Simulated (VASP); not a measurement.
# Ti (I4/mmm) in VASP: a series of runs

Ti is run at these levels: r2SCAN; tasks: single point.

Program: VASP 6.6.1. These are calculated values, not measurements. Logs are shortened: lines on timing, memory, paths and dates and some standing lists are left out, and cuts for length are marked.

**1. The cell of the first run**

It takes space group I4/mmm (No. 139, tetragonal). The conventional cell has a = 3.233 Å, b = 3.233 Å, c = 3.380 Å, α = 90.00°, β = 90.00°, γ = 90.00°. Ti (site symmetry 4/mmm) has 14 Ti at 2.84 to 3.38 Å within 3.7 Å.

**2. Single point, r2SCAN (strain -0.015 along x and y, +0.030 along z)**

POSCAR reads:

```
Ti
1.0
   -1.6163850000      1.6163850000      1.6902300000
    1.6163850000     -1.6163850000      1.6902300000
    1.6163850000      1.6163850000     -1.6902300000
Ti
1
Direct
    0.0000000000      0.0000000000      0.0000000000
```

INCAR.step1 reads:

```
SYSTEM = Ti
PREC = Accurate
ENCUT = 520
ISMEAR = 0
SIGMA = 0.15
LREAL = .False.
LASPH = .True.
NELM = 60
NBANDS = 12
GGA = PE
ALGO = Normal
EDIFF = 1E-4
LWAVE = .True.
LCHARG = .False.
```

INCAR.step2 reads:

```
SYSTEM = Ti
PREC = Accurate
ENCUT = 520
EDIFF = 1E-6
ISMEAR = 0
SIGMA = 0.15
LREAL = .False.
LASPH = .True.
NELM = 60
ALGO = Normal
ISIF = 2
LWAVE = .False.
LCHARG = .False.
METAGGA = R2SCAN
LMIXTAU = .True.
NBANDS = 12
ISTART = 1
```

KPOINTS reads:

```
regular mesh
0
Gamma
  20 20 20
  0 0 0
```

Potentials or basis: VASP PAW PBE potentials, release 64 (Ti_sv).

Command:

```console
> cat potpaw_PBE.64/Ti_sv/POTCAR > POTCAR
> cp INCAR.step1 INCAR
> mpirun -np 1 vasp_std > vasp.out
> cp INCAR.step2 INCAR
> mpirun -np 1 vasp_std > vasp.out
```

OUTCAR:

```text
SYSTEM = Ti
   PREC = Accurate
   ENCUT = 520
   EDIFF = 1E-6
   ISMEAR = 0
   LREAL = .False.
   LASPH = .True.
   NELM = 60
   ISIF = 2
   METAGGA = R2SCAN
   ISTART = 1

 ion  position               nearest neighbor table
   1  0.000  0.000  0.000-

  LATTYP: Found a body centered tetragonal cell.
 ALAT       =     3.2327700000
 C/A-ratio  =     1.0456852792

  Lattice vectors:

 A1 = (  -1.6163850000,   1.6163850000,   1.6902300000)
 A2 = (   1.6163850000,  -1.6163850000,   1.6902300000)
 A3 = (   1.6163850000,   1.6163850000,  -1.6902300000)

Analysis of symmetry for initial positions (statically):
=====================================================================
 Subroutine PRICEL returns:
 Original cell was already a primitive cell.

 Routine SETGRP: Setting up the symmetry group for a
 body centered tetragonal supercell.

 Subroutine GETGRP returns: Found 16 space group operations
 (whereof 16 operations were pure point group operations)
 out of a pool of 16 trial point group operations.

The static configuration has the point symmetry D_4h.

Analysis of symmetry for dynamics (positions and initial velocities):
=====================================================================
 Subroutine PRICEL returns:
 Original cell was already a primitive cell.

 Routine SETGRP: Setting up the symmetry group for a
 body centered tetragonal supercell.

 Subroutine GETGRP returns: Found 16 space group operations
 (whereof 16 operations were pure point group operations)
 out of a pool of 16 trial point group operations.

The dynamic configuration has the point symmetry D_4h.

 Subroutine INISYM returns: Found 16 space group operations
 (whereof 16 operations are pure point group operations),
 and found     1 'primitive' translations

----------------------------------------------------------------------------------------

                                     Primitive cell

  volume of cell :      17.6643

  direct lattice vectors                    reciprocal lattice vectors
    -1.616385000  1.616385000  1.690230000     0.000000000  0.309332244  0.295817729
     1.616385000 -1.616385000  1.690230000     0.309332244  0.000000000  0.295817729
     1.616385000  1.616385000 -1.690230000     0.309332244  0.309332244  0.000000000

  length of vectors
     2.842934820  2.842934820  2.842934820     0.428012344  0.428012344  0.437461855

  position of ions in fractional coordinates (direct lattice)
     0.000000000  0.000000000  0.000000000
[... 78 lines left out ...]
   EDIFFG = 0.1E-04   stopping-criterion for IOM
   NSW    =      0    number of steps for IOM
   IBRION =     -1    ionic relax: 0-MD 1-quasi-New 2-CG
   NFREE  =      0    steps in history (QN), initial steepest desc. (CG)
   ISIF   =      2    stress and relaxation
   ISYM   =      2    0-nonsym 1-usesym 2-fastsym
   POTIM  = 0.5000    time-step for ionic-motion
   TEBEG  =    0.0;   TEEND  =   0.0 temperature during run
   PSTRESS=    0.0 pullay stress
   NELECT =      12.0000    total number of electrons
   NUPDOWN=      -1.0000    fix difference up-down
   EMIN   =  10.00;   EMAX   =-10.00  energy-range for DOS
   EFERMI =   0.00;   METHOD = LEGACY
   ISMEAR =     0;   SIGMA  =   0.15  broadening in eV -4-tet -1-fermi 0-gaus
   EFERMI_NEDOS =   21; number of points for ismear=-14 and -15
   IALGO  =     38    algorithm
   IMIX   =      4    mixing-type and parameters
     AMIX     =   0.40;   BMIX     =  1.00
     AMIX_MAG =   1.60;   BMIX_MAG =  1.00
  volume/ion in A,a.u.               =      17.66       119.20
  Fermi-wavevector in a.u.,A,eV,Ry     =   1.439141  2.719583 28.179403  2.071128
  Thomas-Fermi vector in A             =   2.558030
   LORBIT       =      0    0 simple, 1 ext, 2 COOP (PROOUT), +10 PAW based schemes
   METAGGA = R2SCAN    functional components
   LHFCALC =     F    Hartree Fock is set to
   AEXX    =    0.0000 exact exchange contribution
   IVDW    =     0    specifies the selected vdW correction
   LEPSILON=     F    determine dielectric tensor
   LRPA    =     F    only Hartree local field effects (RPA)
 non-spin polarized calculation
 Gauss-broadening in eV      SIGMA  =   0.15
  energy-cutoff  :      520.00
  volume of cell :       17.66
 maximum number of plane-waves:       487
 NGX is ok and might be reduce to    24

 number of electron      12.0000001 magnetization

 Free energy of the ion-electron system (eV)
  ---------------------------------------------------
  ext. energy  EPLUGINS =         0.00000000
  ---------------------------------------------------
  free energy    TOTEN  =       -12.82610353 eV

  energy without entropy =      -12.80004422  energy(sigma->0) =      -12.81307388

 E-fermi :   7.9509     XC(G=0): -12.3141

 val. band max:        7.9487011234   @ k =  -0.4000   0.2000   0.0500
 cond. band min:       7.9511243404   @ k =   0.5000   0.2000   0.0000
 fundamental gap:      0.0024232170
 Fermi energy:         7.9508784868

 k-point     1 :       0.0000    0.0000    0.0000
  band No.  band energies     occupation
      1     -51.0086      2.00000
      2     -25.8313      2.00000
      3     -25.8313      2.00000
      4     -25.8276      2.00000
      5       1.6389      2.00000
      6       8.9644      0.00000
      7       8.9644      0.00000
      8       9.3020      0.00000
      9      10.6002      0.00000
     10      10.9873      0.00000
     11      25.3795      0.00000
     12      26.2043      0.00000
[... 331 lines left out ...]
 k-point    24 :      -0.3500    0.0500   -0.0000
  band No.  band energies     occupation
      1     -50.9154      2.00000
      2     -26.3166      2.00000
      3     -25.9759      2.00000
      4     -25.8372      2.00000
      5       4.5698      2.00000
      6       8.0942      0.17659
      7       8.1255      0.09962
      8      10.4712      0.00000
      9      11.0830      0.00000
     10      11.3078      0.00000
     11      19.7401      0.00000
     12      23.0731      0.00000

 [... further k-points ...]
[... 5 lines left out ...]
  --------------------------------------------------------------------------------------
  -------------------------------------------------------------------------------------
  Total       -0.3257649     -0.3257649     -0.1477779      0.0000000      0.0000000      0.0000000
  in kB      -29.5474093    -29.5474093    -13.4037004      0.0000000      0.0000000      0.0000000
  external PRESSURE =     -24.1661730 kB  Pullay stress =       0.0000000 kB

 VOLUME and BASIS-vectors are now :
 -----------------------------------------------------------------------------
  energy-cutoff  :      520.00
  volume of cell :       17.66
      direct lattice vectors                 reciprocal lattice vectors
    -1.616385000  1.616385000  1.690230000     0.000000000  0.309332244  0.295817729
     1.616385000 -1.616385000  1.690230000     0.309332244  0.000000000  0.295817729
     1.616385000  1.616385000 -1.690230000     0.309332244  0.309332244  0.000000000

 POSITION                                       TOTAL-FORCE (eV/Angst)
 -----------------------------------------------------------------------------------
      0.00000      0.00000      0.00000        -0.000000      0.000000     -0.000000
 -----------------------------------------------------------------------------------
    total drift:                               -0.000000      0.000000      0.000000

  FREE ENERGIE OF THE ION-ELECTRON SYSTEM (eV)
  ---------------------------------------------------
  free  energy   TOTEN  =       -12.8261035316 eV

  energy  without entropy=      -12.8000442196  energy(sigma->0) =      -12.81307388
```

OUTCAR.step1:

```text
SYSTEM = Ti
   PREC = Accurate
   ENCUT = 520
   ISMEAR = 0
   LREAL = .False.
   LASPH = .True.
   NELM = 60
[... 578 lines left out ...]
 -----------------------------------------------------------------------------------
      0.00000      0.00000      0.00000        -0.000000      0.000000     -0.000000
 -----------------------------------------------------------------------------------
    total drift:                               -0.000000      0.000000      0.000000

  FREE ENERGIE OF THE ION-ELECTRON SYSTEM (eV)
  ---------------------------------------------------
  free  energy   TOTEN  =        -7.7358260586 eV

  energy  without entropy=       -7.7087026680  energy(sigma->0) =       -7.72226436
```

OSZICAR.step1:

```text
N       E                     dE             d eps       ncg     rms          rms(c)
DAV:   1     0.860506038496E+02    0.86051E+02   -0.65280E+03 15416   0.120E+03
DAV:   2    -0.442702407367E+01   -0.90478E+02   -0.88093E+02 15716   0.296E+02
DAV:   3    -0.871578682082E+01   -0.42888E+01   -0.42316E+01 21548   0.652E+01
DAV:   4    -0.880758686298E+01   -0.91800E-01   -0.91687E-01 17252   0.840E+00
DAV:   5    -0.880990088645E+01   -0.23140E-02   -0.23140E-02 18200   0.117E+00    0.816E+00
DAV:   6    -0.772901949548E+01    0.10809E+01   -0.26625E+00 16692   0.226E+01    0.203E+00
DAV:   7    -0.772655424230E+01    0.24653E-02   -0.68763E-02 18208   0.273E+00    0.124E+00
DAV:   8    -0.773533197221E+01   -0.87777E-02   -0.33990E-02 16176   0.213E+00    0.993E-02
DAV:   9    -0.773578501334E+01   -0.45304E-03   -0.23641E-03 18476   0.461E-01    0.735E-02
DAV:  10    -0.773582605861E+01   -0.41045E-04   -0.23133E-04 16144   0.166E-01
   1 F= -.77358261E+01 E0= -.77222644E+01  d E =-.271234E-01
```

It took 13 min on 1 thread of AMD EPYC 7R43 (Zen 3), shared host; peak memory 0.21 GiB.

Results:

```yaml
Free_energy: -12.8261 eV
Pressure: -2.4 GPa
Band_gap_on_the_k_mesh: zero (bands 6 and 7 overlap by 1.72 eV)
```

Stress tensor (GPa, compression positive):
```
-2.95  0.00  0.00
 0.00 -2.95  0.00
 0.00  0.00 -1.34
```

Levels at points of the mesh, in eV from the Fermi level:
```tsv
k point	band 4	band 5	band 6	band 7	band 8	band 9
(0.00, 0.00, 0.00)	-33.78	-6.31	1.01	1.01	1.35	2.65
(0.50, 0.00, 0.00)	-33.78	-2.55	-0.18	0.80	2.67	3.22
(0.50, 0.50, 0.00)	-33.80	-2.53	-0.59	1.12	3.11	3.30
(0.50, 0.50, 0.50)	-34.21	-2.27	-2.16	4.00	4.05	4.05
```

Caveat: the cell differs from its parent crystal (strain -0.015 along x and y, +0.030 along z); the PAW data sets were made with another functional, which shifts forces and pressure a little.

**3. Single point, r2SCAN (strain +0.015 along x and y, -0.030 along z)**

POSCAR reads:

```
Ti
1.0
   -1.6656150000      1.6656150000      1.5917700000
    1.6656150000     -1.6656150000      1.5917700000
    1.6656150000      1.6656150000     -1.5917700000
Ti
1
Direct
    0.0000000000      0.0000000000      0.0000000000
```

INCAR.step1 reads:

```
SYSTEM = Ti
PREC     = Accurate       ! precision mode
ENCUT    = 520            ! plane-wave cutoff, eV
ISMEAR   = 0              ! smearing method
SIGMA    = 0.15           ! smearing width, eV
LREAL    = .False.        ! projectors in reciprocal space
LASPH    = .True.         ! aspherical terms in the spheres
NELM     = 100            ! most SCF steps
NBANDS   = 12             ! bands
GGA      = PE             ! functional
ALGO     = Normal         ! electronic algorithm
EDIFF    = 1E-4           ! SCF threshold, eV
LWAVE    = .True.         ! write WAVECAR
LCHARG   = .False.        ! write CHGCAR
```

INCAR.step2 reads:

```
SYSTEM = Ti
PREC     = Accurate       ! precision mode
ENCUT    = 520            ! plane-wave cutoff, eV
EDIFF    = 1E-7           ! SCF threshold, eV
ISMEAR   = 0              ! smearing method
SIGMA    = 0.15           ! smearing width, eV
LREAL    = .False.        ! projectors in reciprocal space
LASPH    = .True.         ! aspherical terms in the spheres
NELM     = 100            ! most SCF steps
ALGO     = Normal         ! electronic algorithm
ISIF     = 2              ! what is computed and relaxed
LWAVE    = .False.        ! write WAVECAR
LCHARG   = .False.        ! write CHGCAR
METAGGA  = R2SCAN         ! meta-GGA
LMIXTAU  = .True.       
NBANDS   = 12             ! bands
ISTART   = 1
```

KPOINTS reads:

```
Automatic mesh
0
Gamma
  20 20 20
  0 0 0
```

Potentials or basis: VASP PAW PBE potentials, release 64 (Ti_sv).

Command:

```console
> cat potpaw_PBE.64/Ti_sv/POTCAR > POTCAR
> cp INCAR.step1 INCAR
> mpirun -np 1 vasp_std > vasp.out
> cp INCAR.step2 INCAR
> mpirun -np 1 vasp_std > vasp.out
```

OUTCAR:

```text
SYSTEM = Ti
   PREC = Accurate
   ENCUT = 520
   EDIFF = 1E-7
   ISMEAR = 0
   LREAL = .False.
   LASPH = .True.
   NELM = 100
   ISIF = 2
   METAGGA = R2SCAN
   ISTART = 1

 ion  position               nearest neighbor table
   1  0.000  0.000  0.000-

  LATTYP: Found a body centered tetragonal cell.
 ALAT       =     3.3312300000
 C/A-ratio  =     0.9556650246

  Lattice vectors:

 A1 = (  -1.6656150000,   1.6656150000,   1.5917700000)
 A2 = (   1.6656150000,  -1.6656150000,   1.5917700000)
 A3 = (   1.6656150000,   1.6656150000,  -1.5917700000)

Analysis of symmetry for initial positions (statically):
=====================================================================
 Subroutine PRICEL returns:
 Original cell was already a primitive cell.

 Routine SETGRP: Setting up the symmetry group for a
 body centered tetragonal supercell.

 Subroutine GETGRP returns: Found 16 space group operations
 (whereof 16 operations were pure point group operations)
 out of a pool of 16 trial point group operations.

The static configuration has the point symmetry D_4h.

Analysis of symmetry for dynamics (positions and initial velocities):
=====================================================================
 Subroutine PRICEL returns:
 Original cell was already a primitive cell.

 Routine SETGRP: Setting up the symmetry group for a
 body centered tetragonal supercell.

 Subroutine GETGRP returns: Found 16 space group operations
 (whereof 16 operations were pure point group operations)
 out of a pool of 16 trial point group operations.

The dynamic configuration has the point symmetry D_4h.

 Subroutine INISYM returns: Found 16 space group operations
 (whereof 16 operations are pure point group operations),
 and found     1 'primitive' translations

----------------------------------------------------------------------------------------

                                     Primitive cell

  volume of cell :      17.6640
[... 114 lines left out ...]
   AEXX    =    0.0000 exact exchange contribution
   IVDW    =     0    specifies the selected vdW correction
   LEPSILON=     F    determine dielectric tensor
   LRPA    =     F    only Hartree local field effects (RPA)
 non-spin polarized calculation
 Gauss-broadening in eV      SIGMA  =   0.15
  energy-cutoff  :      520.00
  volume of cell :       17.66
 maximum number of plane-waves:       488
 NGX is ok and might be reduce to    24

 number of electron      11.9999999 magnetization

 Free energy of the ion-electron system (eV)
  ---------------------------------------------------
  ext. energy  EPLUGINS =         0.00000000
  ---------------------------------------------------
  free energy    TOTEN  =       -12.82669619 eV

  energy without entropy =      -12.80092644  energy(sigma->0) =      -12.81381132

 E-fermi :   7.9503     XC(G=0): -12.3138

 val. band max:        7.9484776978   @ k =   0.2500   0.1000  -0.0000
 cond. band min:       7.9535150336   @ k =  -0.3500   0.4000   0.0500
 fundamental gap:      0.0050373359
 Fermi energy:         7.9503144102

 k-point     1 :       0.0000    0.0000    0.0000
  band No.  band energies     occupation
      1     -51.0095      2.00000
      2     -25.8336      2.00000
      3     -25.8298      2.00000
      4     -25.8297      2.00000
      5       1.6403      2.00000
      6       8.8318      0.00000
      7       9.1989      0.00000
      8       9.1989      0.00000
      9      10.5808      0.00000
     10      11.0054      0.00000
     11      25.6283      0.00000
     12      25.6283      0.00000
[... 331 lines left out ...]
 k-point    24 :      -0.3500    0.0500   -0.0000
  band No.  band energies     occupation
      1     -50.9144      2.00000
      2     -26.3128      2.00000
      3     -25.9859      2.00000
      4     -25.8479      2.00000
      5       4.6062      2.00000
      6       7.8638      1.58532
      7       8.2306      0.00823
      8      10.7425      0.00000
      9      11.0009      0.00000
     10      11.3032      0.00000
     11      20.1347      0.00000
     12      22.8196      0.00000

 [... further k-points ...]

------------------------ aborting loop because EDIFF is reached ----------------------------------------

  FORCE on cell =-STRESS in cart. coord.  units (eV):
  Direction    XX          YY          ZZ          XY          YZ          ZX
  --------------------------------------------------------------------------------------
  -------------------------------------------------------------------------------------
  Total       -0.1781999     -0.1781999     -0.4000698      0.0000000      0.0000000      0.0000000
  in kB      -16.1632387    -16.1632387    -36.2874790      0.0000000      0.0000000      0.0000000
  external PRESSURE =     -22.8713188 kB  Pullay stress =       0.0000000 kB

 VOLUME and BASIS-vectors are now :
 -----------------------------------------------------------------------------
  energy-cutoff  :      520.00
  volume of cell :       17.66
      direct lattice vectors                 reciprocal lattice vectors
    -1.665615000  1.665615000  1.591770000     0.000000000  0.300189420  0.314115733
     1.665615000 -1.665615000  1.591770000     0.300189420  0.000000000  0.314115733
     1.665615000  1.665615000 -1.591770000     0.300189420  0.300189420  0.000000000

 POSITION                                       TOTAL-FORCE (eV/Angst)
 -----------------------------------------------------------------------------------
      0.00000      0.00000      0.00000        -0.000000      0.000000     -0.000000
 -----------------------------------------------------------------------------------
    total drift:                               -0.000000      0.000000      0.000000

  FREE ENERGIE OF THE ION-ELECTRON SYSTEM (eV)
  ---------------------------------------------------
  free  energy   TOTEN  =       -12.8266961939 eV

  energy  without entropy=      -12.8009264381  energy(sigma->0) =      -12.81381132
```

OSZICAR.step1:

```text
N       E                     dE             d eps       ncg     rms          rms(c)
DAV:   1     0.868751418842E+02    0.86875E+02   -0.65832E+03 15444   0.119E+03
DAV:   2    -0.442768525545E+01   -0.91303E+02   -0.88923E+02 15720   0.296E+02
DAV:   3    -0.871653883309E+01   -0.42889E+01   -0.42355E+01 21432   0.652E+01
DAV:   4    -0.880581112883E+01   -0.89272E-01   -0.89178E-01 17296   0.834E+00
DAV:   5    -0.880791097525E+01   -0.20998E-02   -0.20998E-02 18036   0.113E+00    0.816E+00
DAV:   6    -0.773031993346E+01    0.10776E+01   -0.25655E+00 16692   0.226E+01    0.203E+00
DAV:   7    -0.772713884716E+01    0.31811E-02   -0.70324E-02 18224   0.278E+00    0.124E+00
DAV:   8    -0.773585406683E+01   -0.87152E-02   -0.33944E-02 16080   0.215E+00    0.103E-01
DAV:   9    -0.773630898353E+01   -0.45492E-03   -0.25095E-03 18644   0.484E-01    0.755E-02
DAV:  10    -0.773634842433E+01   -0.39441E-04   -0.22693E-04 16028   0.168E-01
   1 F= -.77363484E+01 E0= -.77228008E+01  d E =-.270953E-01
```

Wall time 14 min (1 thread of AMD EPYC 7R43 (Zen 3), shared host); peak memory 0.21 GiB.

Results:

```yaml
Free_energy: -12.8267 eV
Pressure: -2.3 GPa
Band_gap_on_the_k_mesh: zero (bands 6 and 7 overlap by 1.79 eV)
```

Caveat: the cell differs from its parent crystal (strain +0.015 along x and y, -0.030 along z); the PAW data sets were made with another functional, which shifts forces and pressure a little.

(Continued in part 2 of 2.)
